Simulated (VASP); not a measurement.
# Mn (P6_3/mmc) in VASP: further runs

The runs below take Mn through single point, with PBEsol.

All numbers are computed with VASP 6.6.1; they aren't measurements. Logs are shortened: lines on timing, memory, paths and dates and some standing lists are left out, and cuts for length are marked.

### 1 The cell of the first run

Symmetry: P6_3/mmc, No. 194, hexagonal system. The conventional cell has a = 3.667 Å, b = 3.667 Å, c = 4.251 Å, α = 90.00°, β = 90.00°, γ = 120.00°. Mn (site symmetry -6m2) has 5 Mn at 2.12 to 2.13 Å within 2.8 Å. Mn (site symmetry -6m2) has 3 Mn at 2.12 Å within 2.8 Å.

### 2 Single point, PBEsol

Input file INCAR:

```
ALGO = Normal ; EDIFF = 1E-6
ENCUT = 600 ; GGA = PS
GGA_COMPAT = F ; ISIF = 2
ISMEAR = 0 ; LASPH = T
LCHARG = F ; LREAL = F
LWAVE = F ; NBANDS = 38
NELM = 120 ; PREC = Accurate
SIGMA = 0.1
```

Input file KPOINTS:

```
k-points
0
Gamma
  6 6 4
```

Input file POSCAR:

```
Mn
1.0
    3.6671381817      0.0000000000      0.0000000000
   -1.8335690909      3.1758348246      0.0000000000
    0.0000000000      0.0000000000      4.2512084063
Mn
4
Direct
    0.0000000000      0.0000000000      0.2500000000
    0.0000000000      0.0000000000      0.7500000000
    0.3333333333      0.6666666667      0.7500000000
    0.6666666667      0.3333333333      0.2500000000
```

Potentials or basis: VASP PAW PBE potentials, release 64 (Mn_sv).

Command:

```
> cat potpaw_PBE.64/Mn_sv/POTCAR > POTCAR
> mpirun -np 1 vasp_std > vasp.out
```

OUTCAR:

```text
EDIFF = 1E-6
   ENCUT = 600
   GGA = PS
   ISIF = 2
   ISMEAR = 0
   LASPH = T
   LREAL = F
   NELM = 120
   PREC = Accurate

 ion  position               nearest neighbor table
   1  0.000  0.000  0.250-   4 2.12   4 2.12   4 2.12   2 2.13   2 2.13
   2  0.000  0.000  0.750-   3 2.12   3 2.12   3 2.12   1 2.13   1 2.13
   3  0.333  0.667  0.750-   2 2.12   2 2.12   2 2.12
   4  0.667  0.333  0.250-   1 2.12   1 2.12   1 2.12

  LATTYP: Found a hexagonal cell.
 ALAT       =     3.6671381817
 C/A-ratio  =     1.1592713979

  Lattice vectors:

 A1 = (   3.6671381817,   0.0000000000,   0.0000000000)
 A2 = (  -1.8335690909,   3.1758348246,   0.0000000000)
 A3 = (   0.0000000000,   0.0000000000,   4.2512084063)

Analysis of symmetry for initial positions (statically):
=====================================================================
 Subroutine PRICEL returns:
 Original cell was already a primitive cell.

 Routine SETGRP: Setting up the symmetry group for a
 hexagonal supercell.

 Subroutine GETGRP returns: Found 24 space group operations
 (whereof 12 operations were pure point group operations)
 out of a pool of 24 trial point group operations.

The static configuration has the point symmetry D_3d.
 The point group associated with its full space group is D_6h.

Analysis of symmetry for dynamics (positions and initial velocities):
=====================================================================
 Subroutine PRICEL returns:
 Original cell was already a primitive cell.

 Routine SETGRP: Setting up the symmetry group for a
 hexagonal supercell.

 Subroutine GETGRP returns: Found 24 space group operations
 (whereof 12 operations were pure point group operations)
 out of a pool of 24 trial point group operations.

The dynamic configuration has the point symmetry D_3d.
 The point group associated with its full space group is D_6h.

 Subroutine INISYM returns: Found 24 space group operations
 (whereof 12 operations are pure point group operations),
 and found     1 'primitive' translations

----------------------------------------------------------------------------------------

                                     Primitive cell
[... 85 lines left out ...]
   ISPIN  =      1    spin polarized calculation?
   LNONCOLLINEAR =      F non collinear calculations
   LSORBIT =      F    spin-orbit coupling
   LASPH  =      T    aspherical Exc in radial PAW
   ENCUT  =  600.0 eV  44.10 Ry    6.64 a.u.   7.32  7.32  8.49*2*pi/ulx,y,z
   NELM   =    120;   NELMIN=  2; NELMDL= -5     # of ELM steps
   EDIFF  = 0.1E-05   stopping-criterion for ELM
   LREAL  =      F    real-space projection
   EDIFFG = 0.1E-04   stopping-criterion for IOM
   NSW    =      0    number of steps for IOM
   IBRION =     -1    ionic relax: 0-MD 1-quasi-New 2-CG
   NFREE  =      0    steps in history (QN), initial steepest desc. (CG)
   ISIF   =      2    stress and relaxation
   ISYM   =      2    0-nonsym 1-usesym 2-fastsym
   POTIM  = 0.5000    time-step for ionic-motion
   TEBEG  =    0.0;   TEEND  =   0.0 temperature during run
   PSTRESS=    0.0 pullay stress
   NELECT =      60.0000    total number of electrons
   NUPDOWN=      -1.0000    fix difference up-down
   EMIN   =  10.00;   EMAX   =-10.00  energy-range for DOS
   EFERMI =   0.00;   METHOD = LEGACY
   ISMEAR =     0;   SIGMA  =   0.10  broadening in eV -4-tet -1-fermi 0-gaus
   EFERMI_NEDOS =   21; number of points for ismear=-14 and -15
   IALGO  =     38    algorithm
   IMIX   =      4    mixing-type and parameters
     AMIX     =   0.40;   BMIX     =  1.00
     AMIX_MAG =   1.60;   BMIX_MAG =  1.00
  volume/ion in A,a.u.               =      12.38        83.53
  Fermi-wavevector in a.u.,A,eV,Ry     =   1.745391  3.298311 41.448647  3.046390
  Thomas-Fermi vector in A             =   2.817087
   LORBIT       =      0    0 simple, 1 ext, 2 COOP (PROOUT), +10 PAW based schemes
   GGA     = PS    functional components
   LHFCALC =     F    Hartree Fock is set to
   AEXX    =    0.0000 exact exchange contribution
   IVDW    =     0    specifies the selected vdW correction
   LEPSILON=     F    determine dielectric tensor
   LRPA    =     F    only Hartree local field effects (RPA)
 non-spin polarized calculation
 Gauss-broadening in eV      SIGMA  =   0.10
  energy-cutoff  :      600.00
  volume of cell :       49.51
 maximum number of plane-waves:      1667
 NGX is ok and might be reduce to    30
   NGX = 15   NGY = 15   NGZ = 17

 number of electron      60.0000015 magnetization

 Free energy of the ion-electron system (eV)
  ---------------------------------------------------
  ext. energy  EPLUGINS =         0.00000000
  ---------------------------------------------------
  free energy    TOTEN  =       -35.72620294 eV

  energy without entropy =      -35.69770204  energy(sigma->0) =      -35.71195249

 E-fermi :  11.8144     XC(G=0): -13.2365

 val. band max:       11.8114457074   @ k =   0.0000   0.0000   0.0000
 cond. band min:      11.8707288709   @ k =   0.3333   0.1667   0.2500
 fundamental gap:      0.0592831635
 Fermi energy:        11.8144383525

 k-point     1 :       0.0000    0.0000    0.0000
  band No.  band energies     occupation
      1     -67.6700      2.00000
      2     -67.4597      2.00000
      3     -67.1180      2.00000
      4     -67.0330      2.00000
      5     -37.2659      2.00000
      6     -36.8099      2.00000
[... 850 lines left out ...]
     37      14.3737      0.00000
     38      14.4969      0.00000

------------------------ aborting loop because EDIFF is reached ----------------------------------------

  FORCE on cell =-STRESS in cart. coord.  units (eV):
  Direction    XX          YY          ZZ          XY          YZ          ZX
  --------------------------------------------------------------------------------------
  -------------------------------------------------------------------------------------
  Total       -0.7656030     -0.7656030     -0.7707286      0.0000000     -0.0000000      0.0000000
  in kB      -24.7751707    -24.7751707    -24.9410359      0.0000000     -0.0000000      0.0000000
  external PRESSURE =     -24.8304591 kB  Pullay stress =       0.0000000 kB

 VOLUME and BASIS-vectors are now :
 -----------------------------------------------------------------------------
  energy-cutoff  :      600.00
  volume of cell :       49.51
      direct lattice vectors                 reciprocal lattice vectors
     3.667138182  0.000000000  0.000000000     0.272692206  0.157438918  0.000000000
    -1.833569091  3.175834825  0.000000000     0.000000000  0.314877837  0.000000000
     0.000000000  0.000000000  4.251208406     0.000000000  0.000000000  0.235227235

 POSITION                                       TOTAL-FORCE (eV/Angst)
 -----------------------------------------------------------------------------------
      0.00000      0.00000      1.06280        -0.000000     -0.000000     -0.000000
      0.00000      0.00000      3.18841         0.000000      0.000000     -0.000000
     -0.00000      2.11722      3.18841         0.000000     -0.000000      0.000000
      1.83357      1.05861      1.06280        -0.000000      0.000000      0.000000
 -----------------------------------------------------------------------------------
    total drift:                                0.000000     -0.000000      0.000000

  FREE ENERGIE OF THE ION-ELECTRON SYSTEM (eV)
  ---------------------------------------------------
  free  energy   TOTEN  =       -35.7262029435 eV

  energy  without entropy=      -35.6977020447  energy(sigma->0) =      -35.71195249
```

stdout:

```text
POSCAR found type information on POSCAR Mn
 POSCAR found :  1 types and       4 ions
 scaLAPACK will be used
 -----------------------------------------------------------------------------
|                                                                             |
|                                                                             |
|     You enforced a specific xc type in the INCAR file but a different       |
|     I HOPE YOU KNOW WHAT YOU ARE DOING!                                     |
|                                                                             |
 -----------------------------------------------------------------------------

 LDA part: xc-table for (Slater+PW92), standard interpolation
 POSCAR, INCAR and KPOINTS ok, starting setup
 FFT: planning ... GRIDC
 FFT: planning ... GRID_SOFT
 FFT: planning ... GRID
 WAVECAR not read
 entering main loop
```

It took 2.4 min on 1 thread of AMD EPYC 7R43 (Zen 3), shared host; peak memory 0.15 GiB.

What came out:

```
Free energy            : -35.7262 eV
Pressure               : -2.5 GPa
Band gap on the k mesh : zero (band 30 reaches 12.16 eV, above the bottom of band 31 at 11.12 eV)
```

Caveat: the k points lie up to 0.37 Å⁻¹ apart; the PAW data sets were made with another functional, which shifts forces and pressure a little; the run has no spin polarisation. Spin polarisation is off, so any magnetic state and its effect on volume and gap are missing.

### 3 Single point, PBEsol, collinear spin, ferrimagnetic start

This run uses another cell than the first one, of 10.33 Å³/atom, 0.835 times its volume.

Input file INCAR:

```
ALGO = Normal ; EDIFF = 1E-6
ENCUT = 600 ; GGA = PS
GGA_COMPAT = F ; ISIF = 2
ISMEAR = 0 ; ISPIN = 2
LASPH = T ; LCHARG = T
LELF = T ; LMAXMIX = 4
LORBIT = 11 ; LREAL = F
LVHAR = T ; LWAVE = F
MAGMOM = 3.13 3.13 -2.48 -2.48 ; NBANDS = 42
NELM = 200 ; PREC = Accurate
SIGMA = 0.1
```

Input file KPOINTS:

```
k-points
0
Gamma
  9 9 2
```

Input file POSCAR:

```
Mn
1.0
    2.4574210997      0.0000000000      0.0000000000
   -1.2287105498      2.1281891002      0.0000000000
    0.0000000000      0.0000000000      7.9027904711
Mn
4
Direct
    0.0000000000      0.0000000000      0.0000000000
    0.0000000000      0.0000000000      0.5000000000
    0.3333333333      0.6666666667      0.7500000000
    0.6666666667      0.3333333333      0.2500000000
```

Potentials or basis: VASP PAW PBE potentials, release 64 (Mn_sv).

Command:

```
> cat potpaw_PBE.64/Mn_sv/POTCAR > POTCAR
> mpirun -np 1 vasp_std > vasp.out
```

OUTCAR:

```text
EDIFF = 1E-6
   ENCUT = 600
   GGA = PS
   ISIF = 2
   ISMEAR = 0
   ISPIN = 2
   LASPH = T
   LORBIT = 11
   LREAL = F
   NELM = 200
   PREC = Accurate

 ion  position               nearest neighbor table
   1  0.000  0.000  0.000-   3 2.43   4 2.43   4 2.43   3 2.43   4 2.43   3 2.43
   2  0.000  0.000  0.500-   3 2.43   4 2.43   4 2.43   3 2.43   4 2.43   3 2.43
   3  0.333  0.667  0.750-   1 2.43   2 2.43   1 2.43   2 2.43   1 2.43   2 2.43
   4  0.667  0.333  0.250-   1 2.43   2 2.43   1 2.43   2 2.43   1 2.43   2 2.43

  LATTYP: Found a hexagonal cell.
 ALAT       =     2.4574210997
 C/A-ratio  =     3.2158877744

  Lattice vectors:

 A1 = (   2.4574210997,   0.0000000000,   0.0000000000)
 A2 = (  -1.2287105498,   2.1281891002,   0.0000000000)
 A3 = (   0.0000000000,   0.0000000000,   7.9027904711)

Analysis of symmetry for initial positions (statically):
=====================================================================
 Subroutine PRICEL returns:
 Original cell was already a primitive cell.

 Routine SETGRP: Setting up the symmetry group for a
 hexagonal supercell.

 Subroutine GETGRP returns: Found 24 space group operations
 (whereof 12 operations were pure point group operations)
 out of a pool of 24 trial point group operations.

The static configuration has the point symmetry D_3d.
 The point group associated with its full space group is D_6h.

Analysis of symmetry for dynamics (positions and initial velocities):
=====================================================================
 Subroutine PRICEL returns:
 Original cell was already a primitive cell.

 Routine SETGRP: Setting up the symmetry group for a
 hexagonal supercell.

 Subroutine GETGRP returns: Found 24 space group operations
[... 166 lines left out ...]
  ---------------------------------------------------
  free energy    TOTEN  =       -39.29023543 eV

  energy without entropy =      -39.26743643  energy(sigma->0) =      -39.27883593

 E-fermi :  14.4213     XC(G=0): -14.5649

 val. band max:       14.4128407261   @ k =   0.3333  -0.0000   0.0000
 cond. band min:      14.4239196112   @ k =   0.1111  -0.0000   0.0000
 fundamental gap:      0.0110788852
 Fermi energy:        14.4213494512

 spin component 1

 k-point     1 :       0.0000    0.0000    0.0000
  band No.  band energies     occupation
      1     -64.6086      1.00000
      2     -64.5396      1.00000
      3     -64.4693      1.00000
      4     -64.3989      1.00000
      5     -33.8472      1.00000
      6     -33.4130      1.00000
[... 1069 lines left out ...]
     41      22.9902      0.00000
     42      22.9902      0.00000
 Fermi energy:        14.4213494512

 spin component 2

 k-point     1 :       0.0000    0.0000    0.0000
  band No.  band energies     occupation
      1     -64.6116      1.00000
      2     -64.5548      1.00000
      3     -64.4428      1.00000
      4     -64.3846      1.00000
      5     -33.8477      1.00000
      6     -33.4752      1.00000
[... 1069 lines left out ...]
     41      23.0004      0.00000
     42      23.0004      0.00000

------------------------ aborting loop because EDIFF is reached ----------------------------------------

  FORCE on cell =-STRESS in cart. coord.  units (eV):
  Direction    XX          YY          ZZ          XY          YZ          ZX
  --------------------------------------------------------------------------------------
  -------------------------------------------------------------------------------------
  Total       -0.8769133     -0.8769133     -0.8619718     -0.0000000     -0.0000000      0.0000000
  in kB      -33.9935845    -33.9935845    -33.4143790     -0.0000000     -0.0000000      0.0000000
  external PRESSURE =     -33.8005160 kB  Pullay stress =       0.0000000 kB

 VOLUME and BASIS-vectors are now :
 -----------------------------------------------------------------------------
  energy-cutoff  :      600.00
  volume of cell :       41.33
      direct lattice vectors                 reciprocal lattice vectors
     2.457421100  0.000000000  0.000000000     0.406930664  0.234941528  0.000000000
    -1.228710550  2.128189100  0.000000000     0.000000000  0.469883057  0.000000000
     0.000000000  0.000000000  7.902790471     0.000000000  0.000000000  0.126537582

 POSITION                                       TOTAL-FORCE (eV/Angst)
 -----------------------------------------------------------------------------------
      0.00000      0.00000      0.00000         0.000000      0.000000      0.000000
      0.00000      0.00000      3.95140         0.000000      0.000000      0.000000
     -0.00000      1.41879      5.92709         0.000000     -0.000000     -0.000000
      1.22871      0.70940      1.97570        -0.000000      0.000000      0.000000
 -----------------------------------------------------------------------------------
    total drift:                                0.000000     -0.000000      0.000000

  FREE ENERGIE OF THE ION-ELECTRON SYSTEM (eV)
  ---------------------------------------------------
  free  energy   TOTEN  =       -39.2902354311 eV

  energy  without entropy=      -39.2674364325  energy(sigma->0) =      -39.27883593

 total charge

# of ion       s       p       d       tot
------------------------------------------
    1        2.265   6.092   4.705  13.061
    2        2.265   6.092   4.705  13.061
    3        2.265   6.093   4.694  13.052
    4        2.265   6.093   4.694  13.052
--------------------------------------------------
tot          9.060  24.369  18.798  52.226

 magnetization (x)

# of ion       s       p       d       tot
------------------------------------------
    1        0.001   0.001   0.085   0.086
    2        0.001   0.001   0.085   0.086
    3       -0.001  -0.001  -0.075  -0.076
    4       -0.001  -0.001  -0.075  -0.076
--------------------------------------------------
tot          0.000   0.000   0.020   0.020
```

OSZICAR:

```text
N       E                     dE             d eps       ncg     rms          rms(c)
DAV:   1     0.143878841919E+04    0.14388E+04   -0.33420E+04  4424   0.408E+03
DAV:   2     0.113776077238E+03   -0.13250E+04   -0.12928E+04  4056   0.895E+02
DAV:   3    -0.239989622030E+02   -0.13778E+03   -0.12830E+03  4704   0.379E+02
[... 20 lines left out ...]
DAV:  24    -0.392902240606E+02   -0.74041E-05   -0.12765E-04  6822   0.155E-01    0.864E-03
DAV:  25    -0.392902283593E+02   -0.42986E-05   -0.15365E-04  5980   0.183E-01    0.617E-03
DAV:  26    -0.392902314853E+02   -0.31260E-05   -0.12055E-04  7156   0.144E-01    0.466E-03
DAV:  27    -0.392902329370E+02   -0.14517E-05   -0.10363E-04  5896   0.149E-01    0.387E-03
DAV:  28    -0.392902350258E+02   -0.20888E-05   -0.35989E-05  6768   0.682E-02    0.296E-03
DAV:  29    -0.392902354311E+02   -0.40525E-06   -0.62024E-06  4288   0.234E-02
   1 F= -.39290235E+02 E0= -.39278836E+02  d E =-.227990E-01  mag=     0.0222
```

stdout:

```text
POSCAR found type information on POSCAR Mn
 POSCAR found :  1 types and       4 ions
 scaLAPACK will be used
 -----------------------------------------------------------------------------
|                                                                             |
|                                                                             |
|     You enforced a specific xc type in the INCAR file but a different       |
|     I HOPE YOU KNOW WHAT YOU ARE DOING!                                     |
|                                                                             |
 -----------------------------------------------------------------------------

 LDA part: xc-table for (Slater+PW92), standard interpolation
 POSCAR, INCAR and KPOINTS ok, starting setup
 FFT: planning ... GRIDC
 FFT: planning ... GRID_SOFT
 FFT: planning ... GRID
 WAVECAR not read
 entering main loop
```

Run time: 4.1 min. Hardware: 1 thread of AMD EPYC 9R14 (Zen 4), shared host; peak memory 0.18 GiB.

Results:

```
Free energy                                           : -39.2902 eV
Pressure                                              : -3.4 GPa
Band gap on the k mesh                                : zero (filled and empty bands overlap)
Net moment                                            : 0.02 μB per cell
Site moments                                          : Mn +0.09, -0.08 μB
Valence electrons inside the program's atomic spheres : Mn 13.06, 13.05
```

Levels at points of the mesh, in eV from the Fermi level:
Spin up:
```tsv
k point	band 28	band 29	band 30	band 31	band 32	band 33
(0.00, 0.00, 0.00)	-0.79	-0.79	-0.77	-0.77	0.21	0.21
(0.00, 0.00, 0.50)	-0.96	-0.96	-0.96	-0.71	-0.71	0.52
```
Spin down:
```tsv
k point	band 28	band 29	band 30	band 31	band 32	band 33
(0.00, 0.00, 0.00)	-0.85	-0.85	-0.72	-0.72	0.27	0.27
(0.00, 0.00, 0.50)	-0.97	-0.97	-0.97	-0.71	-0.71	0.53
```

Caveat: the k points lie up to 0.40 Å⁻¹ apart; the PAW data sets were made with another functional, which shifts forces and pressure a little.
